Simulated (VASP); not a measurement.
Ba2SrTi3O9 (an interface model), 15 atoms in the cell. The cell holds layers of an interface, 15 atoms: a = 3.891 Å, b = 3.891 Å, c = 12.204 Å, α = 90.00°, β = 90.00°, γ = 90.00°. 

```yaml
Program: VASP 6.6.1
Task: single point
Functional: PBEsol
Potentials_or_basis: VASP PAW PBE potentials, release 64 (Sr_sv, Ba_sv, Ti_sv, O)
Cutoff: 520 eV
k_mesh: 5 × 5 × 1
Occupations: fermi-dirac, width 0.05 eV
Spin: no spin polarisation
Dipole_correction: no
Further_INCAR_settings: ALGO = Normal; EDIFF = 1e-06; NBANDS = 73
```

Potentials or basis: VASP PAW PBE potentials, release 64 (Sr_sv, Ba_sv, Ti_sv, O).

Command:

```console
$ cat potpaw_PBE.64/Sr_sv/POTCAR potpaw_PBE.64/Ba_sv/POTCAR potpaw_PBE.64/Ti_sv/POTCAR potpaw_PBE.64/O/POTCAR > POTCAR
$ mpirun -np 1 vasp_std > vasp.out
```

Hardware: 1 thread of Intel(R) Xeon(R) Processor (Emerald Rapids) (shared host).

Problem. How long does it take, and how much memory?

Solution. It took 2.7 min on 1 thread of Intel(R) Xeon(R) Processor (Emerald Rapids) (shared host), peak memory 0.32 GiB. Counts: scf iterations 18, k points 6.
